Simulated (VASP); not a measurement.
Wanted: the native input for a VASP 6.6.1 run.

* Task: single point
* Functional: PBE
* Potentials or basis: VASP PAW PBE potentials, release 64 (B)
* Cutoff: 520 eV
* k mesh: 14 × 14 × 14
* Occupations: fermi-dirac, width 0.05 eV
* Spin: no spin polarisation
* Dipole correction: no
* Further INCAR settings: ALGO = Normal; EDIFF = 1e-06; NBANDS = 8

The structure of B lies in POSCAR:

```
B
1.0
    1.8855081809      0.0000000000      0.0000000000
    0.0000000000      1.8855081809      0.0000000000
    0.0000000000      0.0000000000      1.8855081809
B
1
Direct
    0.0000000000      0.0000000000      0.0000000000
```

One way to write it, as run:

INCAR

```
PREC = Accurate ; ENCUT = 520
EDIFF = 1E-6 ; ISMEAR = -1
SIGMA = 0.05 ; LREAL = F
LASPH = T ; NELM = 60
ALGO = Normal ; ISIF = 2
LWAVE = F ; LCHARG = F
GGA = PE ; NBANDS = 8
```

KPOINTS

```
Automatic mesh
0
Gamma
  14 14 14
```

Potentials or basis: VASP PAW PBE potentials, release 64 (B).

Launch:

```bash
$ cat potpaw_PBE.64/B/POTCAR > POTCAR
$ mpirun -np 1 vasp_std > vasp.out
```

Results of the run:

| Quantity | Value |
| --- | --- |
| Pressure | 0.3 GPa |

It took 2.3 s on 1 thread of Intel(R) Xeon(R) Platinum 8559C (Emerald Rapids), with other jobs on the host, peak memory 0.1 GiB.
